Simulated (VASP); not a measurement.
# Sn4HO8 in VASP: single point with PBE

Aim: the single point of Sn4HO8 with PBE.

Program: VASP 6.6.1. These are calculated values, not measurements. Logs are shortened: lines on timing, memory, paths and dates and some standing lists are left out, and cuts for length are marked.

### Step 1. The cell of the first run

The cell holds a slab with vacuum, 26 atoms: a = 6.701 Å, b = 6.373 Å, c = 18.404 Å, α = 90.00°, β = 90.00°, γ = 90.00°.

### Step 2. Single point, PBE

INCAR

```
SYSTEM = Sn4HO8
PREC = Accurate
ENCUT = 520
EDIFF = 1E-6
ISMEAR = 0
SIGMA = 0.05
LREAL = Auto
LASPH = .TRUE.
NELM = 60
ALGO = Normal
ISIF = 2
LWAVE = .FALSE.
LCHARG = .FALSE.
GGA = PE
NBANDS = 124
```

KPOINTS

```
regular mesh
0
G
  2 2 1
  0 0 0
```

POSCAR

```
Sn4HO8
1.0
    6.7005440000      0.0000000000      0.0000000000
    0.0000000000      6.3730000000      0.0000000000
    0.0000000000      0.0000000000     18.4039890000
Sn O H
8 16 2
Direct
    0.0000000000      0.0000000000      0.0543360464
    0.5000000000      0.2500000000      0.0543360464
    0.5018661171      0.0000100424      0.2545641056
    0.0003968335      0.2404556724      0.2404279855
    0.0000000000      0.5000000000      0.0543360464
    0.5000000000      0.7500000000      0.0543360464
    0.5085769155      0.5009466499      0.2477872596
    0.0000092530      0.7604348031      0.2404835169
    0.0061209955      0.0005686490      0.1622704187
    0.1934999606      0.2500000000      0.0543360464
    0.5000000000      0.0000000000      0.1247857190
    0.8065000394      0.2500000000      0.0543360464
    0.5066718463     -0.0065333438      0.3613885555
    0.6968050654      0.2484004394      0.2318263720
    0.9999849266      0.0005760239      0.3098519566
    0.3063633341      0.2570039228      0.2393366460
    0.0011396090      0.5000715519      0.1697377672
    0.1934999606      0.7500000000      0.0543360464
    0.5000000000      0.5000000000      0.1247857190
    0.8065000394      0.7500000000      0.0543360464
    0.5913145261      0.5055441707      0.3544280536
    0.6969968409      0.7527975836      0.2304293379
    0.9817586453      0.5015120038      0.3277524780
    0.3057633828      0.7438117056      0.2382601946
    0.7853236991      0.5023593284      0.3542183165
    1.0888314441      0.5033849051      0.3644169207
```

Potentials or basis: VASP PAW PBE potentials, release 64 (Sn_d, O, H).

The run is started by

```bash
cat potpaw_PBE.64/Sn_d/POTCAR potpaw_PBE.64/O/POTCAR potpaw_PBE.64/H/POTCAR > POTCAR
mpirun -np 1 vasp_std > vasp.out
```

OUTCAR:

```text
SYSTEM = Sn4HO8
   PREC = Accurate
   ENCUT = 520
   EDIFF = 1E-6
   ISMEAR = 0
   LREAL = Auto
   LASPH = .TRUE.
   NELM = 60
   ISIF = 2
   GGA = PE

 ion  position               nearest neighbor table
   1  0.000  0.000  0.054-   9 1.99  10 2.05  12 2.05  18 2.05  20 2.05   5 3.19   5 3.19   2 3.71
                             6 3.71   2 3.71   6 3.71   8 3.75   4 3.75
   2  0.500  0.250  0.054-  10 2.05  12 2.05  11 2.05  19 2.05   6 3.19   6 3.19   1 3.71   5 3.71
                             1 3.71   5 3.71
   3  0.502  0.000  0.255-  13 1.97  14 2.09  22 2.09  16 2.12  24 2.12  11 2.39   7 3.18   7 3.20
                             8 3.68   4 3.68   8 3.70   4 3.70
   4  0.000  0.240  0.240-  15 1.99  14 2.04  16 2.05   9 2.10  17 2.10  23 2.32   8 3.06   8 3.31
                             3 3.68   7 3.69   3 3.70   1 3.75
   5  0.000  0.500  0.054-  10 2.05  12 2.05  18 2.05  20 2.05  17 2.12   1 3.19   1 3.19   2 3.71
                             6 3.71   2 3.71   6 3.71
   6  0.500  0.750  0.054-  18 2.05  20 2.05  19 2.05  11 2.05   2 3.19   2 3.19   5 3.71   1 3.71
                             1 3.71   5 3.71
   7  0.509  0.501  0.248-  21 2.04  14 2.07  22 2.07  24 2.07  16 2.07  19 2.26   3 3.18   3 3.20
                             8 3.69   4 3.69
   8  0.000  0.760  0.240-  15 1.99  22 2.04  24 2.05   9 2.10  17 2.11  23 2.31   4 3.06   4 3.31
                             3 3.68   7 3.69   3 3.70   1 3.75
   9  0.006  0.001  0.162-   1 1.99   4 2.10   8 2.10
  10  0.193  0.250  0.054-   2 2.05   1 2.05   5 2.05
  11  0.500  0.000  0.125-   2 2.05   6 2.05   3 2.39
  12  0.807  0.250  0.054-   2 2.05   1 2.05   5 2.05
  13  0.507  0.993  0.361-   3 1.97
  14  0.697  0.248  0.232-   4 2.04   7 2.07   3 2.09
  15  1.000  0.001  0.310-   4 1.99   8 1.99
  16  0.306  0.257  0.239-   4 2.05   7 2.07   3 2.12
  17  0.001  0.500  0.170-   4 2.10   8 2.11   5 2.12
  18  0.193  0.750  0.054-   6 2.05   5 2.05   1 2.05
  19  0.500  0.500  0.125-   2 2.05   6 2.05   7 2.26
  20  0.807  0.750  0.054-   6 2.05   5 2.05   1 2.05
  21  0.591  0.506  0.354-  25 1.30   7 2.04
  22  0.697  0.753  0.230-   8 2.04   7 2.07   3 2.09
  23  0.982  0.502  0.328-  26 0.98  25 1.40   8 2.31   4 2.32
  24  0.306  0.744  0.238-   8 2.05   7 2.07   3 2.12
  25  0.785  0.502  0.354-  21 1.30  23 1.40
  26  0.089  0.503  0.364-  23 0.98

  LATTYP: Found a simple orthorhombic cell.
 ALAT       =     6.3730000000
 B/A-ratio  =     1.0513955751
 C/A-ratio  =     2.8878062137

  Lattice vectors:

 A1 = (   0.0000000000,  -6.3730000000,   0.0000000000)
 A2 = (   6.7005440000,   0.0000000000,   0.0000000000)
 A3 = (   0.0000000000,   0.0000000000,  18.4039890000)

Analysis of symmetry for initial positions (statically):
=====================================================================
 Subroutine PRICEL returns:
 Original cell was already a primitive cell.

 Routine SETGRP: Setting up the symmetry group for a
 simple orthorhombic supercell.

 Subroutine GETGRP returns: Found  1 space group operations
 (whereof  1 operations were pure point group operations)
 out of a pool of  8 trial point group operations.

The static configuration has the point symmetry C_1 .

Analysis of symmetry for dynamics (positions and initial velocities):
=====================================================================
 Subroutine PRICEL returns:
 Original cell was already a primitive cell.

 Routine SETGRP: Setting up the symmetry group for a
 simple orthorhombic supercell.

 Subroutine GETGRP returns: Found  1 space group operations
 (whereof  1 operations were pure point group operations)
 out of a pool of  8 trial point group operations.

The dynamic configuration has the point symmetry C_1 .

 Subroutine INISYM returns: Found  1 space group operations
 (whereof  1 operations are pure point group operations),
 and found     1 'primitive' translations

----------------------------------------------------------------------------------------

                                     Primitive cell

  volume of cell :     785.8976

  direct lattice vectors                    reciprocal lattice vectors
     6.700544000  0.000000000  0.000000000     0.149241614  0.000000000  0.000000000
     0.000000000  6.373000000  0.000000000     0.000000000  0.156911972  0.000000000
     0.000000000  0.000000000 18.403989000     0.000000000  0.000000000  0.054336046

  length of vectors
     6.700544000  6.373000000 18.403989000     0.149241614  0.156911972  0.054336046

  position of ions in fractional coordinates (direct lattice)
     0.000000000  0.000000000  0.054336046
     0.500000000  0.250000000  0.054336046
     0.501866117  0.000010042  0.254564106
     0.000396833  0.240455672  0.240427985
     0.000000000  0.500000000  0.054336046
     0.500000000  0.750000000  0.054336046
[... 18 lines left out ...]
     0.785323699  0.502359328  0.354218317
     0.088831444  0.503384905  0.364416921

  ion indices of the primitive-cell ions
   primitive index   ion index
                 1           1
                 2           2
                 3           3
                 4           4
                 5           5
                 6           6
[... 18 lines left out ...]
                25          25
                26          26

----------------------------------------------------------------------------------------

 KPOINTS: regular mesh

Automatic generation of k-mesh.
 Grid dimensions read from file:
 generate k-points for:    2    2    1

 Generating k-lattice:

  Cartesian coordinates                     Fractional coordinates (reciprocal lattice)
     0.074620807  0.000000000  0.000000000     0.500000000  0.000000000  0.000000000
     0.000000000  0.078455986  0.000000000     0.000000000  0.500000000  0.000000000
     0.000000000  0.000000000  0.054336046     0.000000000  0.000000000  1.000000000

  Length of vectors
     0.074620807  0.078455986  0.054336046

  Shift w.r.t. Gamma in fractional coordinates (k-lattice)
     0.000000000  0.000000000  0.000000000

 Subroutine IBZKPT returns following result:
 ===========================================

 Found      4 irreducible k-points:

 Following reciprocal coordinates:
            Coordinates               Weight
  0.000000  0.000000  0.000000      1.000000
  0.500000  0.000000  0.000000      1.000000
  0.000000  0.500000  0.000000      1.000000
  0.500000  0.500000  0.000000      1.000000
   k-points           NKPTS =      4   k-points in BZ     NKDIM =      4   number of bands    NBANDS=    124
   number of dos      NEDOS =    301   number of ions     NIONS =     26
   total plane-waves  NPLWV = 336000
   dimension x,y,z NGX =    50 NGY =   48 NGZ =  140
   dimension x,y,z NGXF=   100 NGYF=   96 NGZF=  280
   ions per type =               8  16   2
   NGX,Y,Z   is equivalent  to a cutoff of  12.41, 12.52, 12.65 a.u.
   NGXF,Y,Z  is equivalent  to a cutoff of  24.81, 25.04, 25.29 a.u.
 SYSTEM =  Sn4HO8
   PREC   = accura    normal or accurate (medium, high low for compatibility)
   ISTART =      0    job   : 0-new  1-cont  2-samecut
   ICHARG =      2    charge: 1-file 2-atom 10-const
   ISPIN  =      1    spin polarized calculation?
   LNONCOLLINEAR =      F non collinear calculations
   LSORBIT =      F    spin-orbit coupling
   LASPH  =      T    aspherical Exc in radial PAW
   ENCUT  =  520.0 eV  38.22 Ry    6.18 a.u.  12.46 11.85 34.22*2*pi/ulx,y,z
   NELM   =     60;   NELMIN=  2; NELMDL= -5     # of ELM steps
   EDIFF  = 0.1E-05   stopping-criterion for ELM
   LREAL  =      T    real-space projection
   EDIFFG = 0.1E-04   stopping-criterion for IOM
   NSW    =      0    number of steps for IOM
   IBRION =     -1    ionic relax: 0-MD 1-quasi-New 2-CG
   NFREE  =      0    steps in history (QN), initial steepest desc. (CG)
   ISIF   =      2    stress and relaxation
   ISYM   =      2    0-nonsym 1-usesym 2-fastsym
   POTIM  = 0.5000    time-step for ionic-motion
   TEBEG  =    0.0;   TEEND  =   0.0 temperature during run
   PSTRESS=    0.0 pullay stress
   NELECT =     210.0000    total number of electrons
   NUPDOWN=      -1.0000    fix difference up-down
   EMIN   =  10.00;   EMAX   =-10.00  energy-range for DOS
   EFERMI =   0.00;   METHOD = LEGACY
   ISMEAR =     0;   SIGMA  =   0.05  broadening in eV -4-tet -1-fermi 0-gaus
   EFERMI_NEDOS =   21; number of points for ismear=-14 and -15
   IALGO  =     38    algorithm
   IMIX   =      4    mixing-type and parameters
     AMIX     =   0.40;   BMIX     =  1.00
     AMIX_MAG =   1.60;   BMIX_MAG =  1.00
  volume/ion in A,a.u.               =      30.23       203.98
  Fermi-wavevector in a.u.,A,eV,Ry     =   1.054450  1.992621 15.127836  1.111865
  Thomas-Fermi vector in A             =   2.189611
   LORBIT       =      0    0 simple, 1 ext, 2 COOP (PROOUT), +10 PAW based schemes
   GGA     = PE    functional components
   LHFCALC =     F    Hartree Fock is set to
   AEXX    =    0.0000 exact exchange contribution
   IVDW    =     0    specifies the selected vdW correction
   LEPSILON=     F    determine dielectric tensor
   LRPA    =     F    only Hartree local field effects (RPA)
 non-spin polarized calculation
 Gauss-broadening in eV      SIGMA  =   0.05
  energy-cutoff  :      520.00
  volume of cell :      785.90
 maximum number of plane-waves:     21232
 NGX is ok and might be reduce to    50

 number of electron     210.0000052 magnetization

 Free energy of the ion-electron system (eV)
  ---------------------------------------------------
  ext. energy  EPLUGINS =         0.00000000
  ---------------------------------------------------
  free energy    TOTEN  =      -145.59792292 eV

  energy without entropy =     -145.56383786  energy(sigma->0) =     -145.58088039

 E-fermi :  -0.8734     XC(G=0):  -5.0944

 val. band max:       -0.8843254198   @ k =   0.5000   0.5000   0.0000
 cond. band min:      -0.8335999282   @ k =   0.0000   0.0000   0.0000
 fundamental gap:      0.0507254916
 Fermi energy:        -0.8734396479

 k-point     1 :       0.0000    0.0000    0.0000
  band No.  band energies     occupation
      1     -23.9003      2.00000
      2     -23.8430      2.00000
      3     -23.2212      2.00000
      4     -23.0563      2.00000
      5     -23.0464      2.00000
      6     -23.0448      2.00000
[... 109 lines left out ...]
    116       3.9922      0.00000
    117       4.4468      0.00000
[... 358 lines left out ...]
    116       4.2490      0.00000
    117       4.5167      0.00000
 [bands above 117 left out]

------------------------ aborting loop because EDIFF is reached ----------------------------------------

  FORCE on cell =-STRESS in cart. coord.  units (eV):
  Direction    XX          YY          ZZ          XY          YZ          ZX
  --------------------------------------------------------------------------------------
  -------------------------------------------------------------------------------------
  Total       24.0065239     15.1468970     -3.9483966      0.0647697     -0.1016496     -1.4086534
  in kB       48.9411213     30.8793611     -8.0494350      0.1320434     -0.2072289     -2.8717642
  external PRESSURE =      23.9236825 kB  Pullay stress =       0.0000000 kB

 VOLUME and BASIS-vectors are now :
 -----------------------------------------------------------------------------
  energy-cutoff  :      520.00
  volume of cell :      785.90
      direct lattice vectors                 reciprocal lattice vectors
     6.700544000  0.000000000  0.000000000     0.149241614  0.000000000  0.000000000
     0.000000000  6.373000000  0.000000000     0.000000000  0.156911972  0.000000000
     0.000000000  0.000000000 18.403989000     0.000000000  0.000000000  0.054336046

 POSITION                                       TOTAL-FORCE (eV/Angst)
 -----------------------------------------------------------------------------------
      0.00000      0.00000      1.00000         0.006396     -0.000421      1.779567
      3.35027      1.59325      1.00000         0.006879      0.014847      0.783967
      3.36278      0.00006      4.68499         0.080257      0.005941     -0.163172
      0.00266      1.53242      4.42483         0.036856      0.176265      0.209994
      0.00000      3.18650      1.00000         0.007612      0.001851      2.748861
      3.35027      4.77975      1.00000         0.009374     -0.014876      0.790673
[... 18 lines left out ...]
      5.26210      3.20154      6.51903        -2.745633      0.070159     -0.391039
      0.59522      3.20807      6.70672        -0.221518     -0.012771     -0.162179
 -----------------------------------------------------------------------------------
    total drift:                               -0.000525     -0.002847     -0.043262

  FREE ENERGIE OF THE ION-ELECTRON SYSTEM (eV)
  ---------------------------------------------------
  free  energy   TOTEN  =      -145.5979229178 eV

  energy  without entropy=     -145.5638378554  energy(sigma->0) =     -145.58088039
```

Run time: 32 min. Hardware: 1 thread of Intel Xeon (Emerald Rapids), shared host; peak memory 0.82 GiB.

Results:

```yaml
Free_energy: -145.5979 eV
Largest_force: 2.774 eV/Å
Band_gap_on_the_k_mesh: zero (bands 105 and 106 overlap by 0.06 eV)
```

Forces on the atoms (eV/Å):
```
Sn   0.006  0.000  1.780
Sn   0.007  0.015  0.784
Sn   0.080  0.006 -0.163
Sn   0.037  0.176  0.210
Sn   0.008  0.002  2.749
Sn   0.009 -0.015  0.791
Sn   0.204  0.001 -0.052
Sn   0.037 -0.177  0.189
O    0.105  0.001  0.093
O   -0.807  0.187 -1.329
O   -0.113  0.029 -0.259
O    0.823  0.145 -1.307
O    0.083 -0.008  0.113
O   -0.005 -0.060 -0.148
O    0.028 -0.009  0.166
O    0.143  0.104  0.190
O    0.030 -0.001 -0.058
O   -0.813 -0.182 -1.324
O   -0.044 -0.016 -0.211
O    0.831 -0.142 -1.305
O    2.328 -0.064  0.091
O   -0.004  0.059 -0.150
O   -0.152 -0.003 -0.490
O    0.147 -0.104  0.193
H   -2.746  0.070 -0.391
H   -0.222 -0.013 -0.162
```

Caveat: the k points lie up to 0.49 Å⁻¹ apart; there is no dipole correction, which matters where the two faces differ; spin-orbit coupling is left out, which moves the levels of the heavy elements.

The gap in the log of VASP goes by the Fermi energy; the results here count the filled bands.